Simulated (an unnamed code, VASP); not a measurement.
Two plane-wave programs on Si3N4

File INCAR:

```
SYSTEM = Si3N4
ALGO = Normal
EDIFF = 1E-6
ENCUT = 520
GGA = PE
ISIF = 2
ISMEAR = -1
LASPH = .True.
LCHARG = .False.
LREAL = Auto
LWAVE = .False.
NBANDS = 64
NELM = 80
PREC = Accurate
SIGMA = 0.3447
```

The input KPOINTS:

```
k-points
0
Gamma
  4 4 4
  0 0 0
```

File POSCAR:

```
Si3N4
1.0
    6.4521200000      0.2464290000      0.2758340000
    0.2464290000      6.2576870000      0.2386670000
    0.2758340000      0.2386670000      5.9735200000
Si N
9 12
Direct
    0.1021517882      0.6837180374      0.6247440864
    0.3993739248      0.9108965957      0.3978972238
    0.1732377273      0.3214175649      0.3118421504
    0.8161104306      0.5308976013      0.2871209527
    0.8282334227      0.1027905481      0.4959673157
    0.5574444168      0.5818272868      0.7608010985
    0.9576971599      0.3559972071      0.9086774989
    0.7720483709      0.0277918861      0.0295200950
    0.1042499625      0.8984879552      0.1852281268
    0.1550409977      0.4108366706      0.5900468833
    0.2401122485      0.5052615246      0.1255681601
    0.6130952042      0.0398520847      0.3335143701
    0.9968880006      0.0904774914      0.0451077035
    0.1963280360      0.0864819808      0.4426896672
    0.8878916957      0.8265592932      0.4151737750
    0.6769716668      0.4023872099      0.5144533017
    0.5001031378      0.7541345341      0.1231683110
    0.5338354168      0.5696038020      0.0836867556
    0.8021829005      0.1557139781      0.7525305959
    0.3821611286      0.7277619476      0.5798369569
    0.8491125700      0.6552344759      0.8196964562
```

Input for the unnamed code:

```yaml
crystal:
  lattice:
    - [6.45212, 0.246429, 0.275834]
    - [0.246429, 6.257687, 0.238667]
    - [0.275834, 0.238667, 5.97352]
  atoms:
    - { symbol: Si, position: [0.1021517882, 0.6837180374, 0.6247440864] }
    - { symbol: Si, position: [0.3993739248, 0.9108965957, 0.3978972238] }
    - { symbol: Si, position: [0.1732377273, 0.3214175649, 0.3118421504] }
    - { symbol: Si, position: [0.8161104306, 0.5308976013, 0.2871209527] }
    - { symbol: Si, position: [0.8282334227, 0.1027905481, 0.4959673157] }
    - { symbol: Si, position: [0.5574444168, 0.5818272868, 0.7608010985] }
    - { symbol: Si, position: [0.9576971599, 0.3559972071, 0.9086774989] }
    - { symbol: Si, position: [0.7720483709, 0.0277918861, 0.029520095] }
    - { symbol: Si, position: [0.1042499625, 0.8984879552, 0.1852281268] }
    - { symbol: "N", position: [0.1550409977, 0.4108366706, 0.5900468833] }
    - { symbol: "N", position: [0.2401122485, 0.5052615246, 0.1255681601] }
    - { symbol: "N", position: [0.6130952042, 0.0398520847, 0.3335143701] }
    - { symbol: "N", position: [0.9968880006, 0.0904774914, 0.0451077035] }
    - { symbol: "N", position: [0.196328036, 0.0864819808, 0.4426896672] }
    - { symbol: "N", position: [0.8878916957, 0.8265592932, 0.415173775] }
    - { symbol: "N", position: [0.6769716668, 0.4023872099, 0.5144533017] }
    - { symbol: "N", position: [0.5001031378, 0.7541345341, 0.123168311] }
    - { symbol: "N", position: [0.5338354168, 0.569603802, 0.0836867556] }
    - { symbol: "N", position: [0.8021829005, 0.1557139781, 0.7525305959] }
    - { symbol: "N", position: [0.3821611286, 0.7277619476, 0.5798369569] }
    - { symbol: "N", position: [0.84911257, 0.6552344759, 0.8196964562] }
basis:
  ecutwfc: 420
kpoints:
  mp_grid: { grid: [4, 4, 4] }
hamiltonian:
  xc: pbe
scf:
  occupations: { method: fermi_dirac, width: 0.3447 }
output:
  forces: true
  stress: true
  eigenvalues: true
  populations: true
  write_density: true
  write_potential: true
  elf: true
  volumetric_format: npy
```

Alike in both runs: task single point; functional PBE; k mesh 4 × 4 × 4; occupations fermi-dirac, width 0.3447 eV; no spin polarisation.

|  | VASP | unnamed code |
| --- | --- | --- |
| version | VASP 6.6.1 | unnamed code |
| potentials or method | VASP PAW PBE potentials, release 64 (Si, N) | scalar-relativistic, plane waves, PAW |
| plane-wave cutoff (eV) | 520 | 420 |
| valence electrons in the cell | 96 | 96 |

|  | VASP | unnamed code | unnamed code less VASP |
| --- | --- | --- | --- |
| gap on the k mesh at the Fermi level (eV) | none | none | - |
| rms of the force components (eV/Å) | 3.064 | 3.044 | -0.0198 |

Atom by atom the forces differ by 0.080 eV/Å (rms over components). A gap of «none» marks a metal or a gap that the smearing closes.

Noted on VASP's run: the standard files for N, O and F lose accuracy on very short bonds.

Cost of the runs:

|  | unnamed code | VASP |
| --- | --- | --- |
| wall time | 48 s | not given |
| run on | 2 threads | 1 core |
| processor | Arm Neoverse V2 | AMD EPYC 9R14 (Zen 4) |
| launch command | `dft run input.yaml --threads 2 --pin off --max-ram 5120MiB --backend cpu --events-out ev --progress --plain --runs-dir out` | `mpirun -np 1 vasp_std > vasp.out` |

Each run was timed once on a host shared with other jobs, which can slow it. A time includes anything else that the run computed. The unnamed code was a development build.
